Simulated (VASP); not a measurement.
Input of a VASP 6.6.1 run:

INCAR

```
ALGO = Normal
EDIFF = 1E-8
ENCUT = 600
GGA = PS
IBRION = 6
ISIF = 3
ISMEAR = 0
IVDW = 12
LASPH = True
LCHARG = False
LREAL = False
LWAVE = False
NBANDS = 16
NELM = 60
NFREE = 2
NSW = 1
POTIM = 0.015
PREC = Accurate
SIGMA = 0.1
```

The input KPOINTS:

```
k-points
0
Gamma
  6 6 6
```

File POSCAR:

```
GaAs
1.0
    3.9977696088      0.0000000000      0.0000000000
    1.9988848044      3.4621700397      0.0000000000
    1.9988848044      1.1540566799      3.2641652169
As Ga
1 1
Direct
    0.7500000000      0.7500000000      0.7500000000
    0.0000000000      0.0000000000      0.0000000000
```

Potentials or basis: VASP PAW PBE potentials, release 64 (As, Ga_d).

Command:

```console
$ cat potpaw_PBE.64/As/POTCAR potpaw_PBE.64/Ga_d/POTCAR > POTCAR
$ mpirun -np 1 vasp_std > vasp.out
```

Task: Estimate the Voigt bulk modulus.

Result: 67 GPa.

Task: Estimate the highest phonon frequency at Γ, LO-TO splitting left out.

Result: 265 cm⁻¹.

Task: What does it give for the dispersion energy per atom?

Result: -0.299 eV.

Elastic tensor in Voigt notation (GPa, in the Cartesian axes of the cell as first typed):
```
132  38  30  12   0   0
 38 132  30 -12   0   0
 30  30 140   0   0   0
 12 -12   0  39   0   0
  0   0   0   0  39  12
  0   0   0   0  12  47
```

Note on the elastic constants: the cell is under a tension of 1.8 GPa (a pressure of −1.8 GPa), the mean of the first three numbers on the first "in kB" line of OUTCAR. With IBRION = 6, VASP's tables follow a convention in which the nine constants of the upper-left block (C11, C12, …, C33) lack the cell's pressure, while stability, moduli and sound speeds follow from the slopes of stress against strain, which include it. So 1.8 GPa was taken from those nine, and the others, such as C44, are unchanged. That makes C11 132 GPa in place of 134, and the Voigt bulk modulus 67 GPa in place of 68.

Caveat: the cell is under stress, which shifts elastic constants; the PAW data sets were made with another functional, which shifts forces and pressure a little.

Timing: the PBEsol+D3(BJ) elastic-constant run behind this (2 atoms in its input) took 14 min of wall time on one MPI rank of Intel Xeon 8259CL. The host was shared with other jobs.
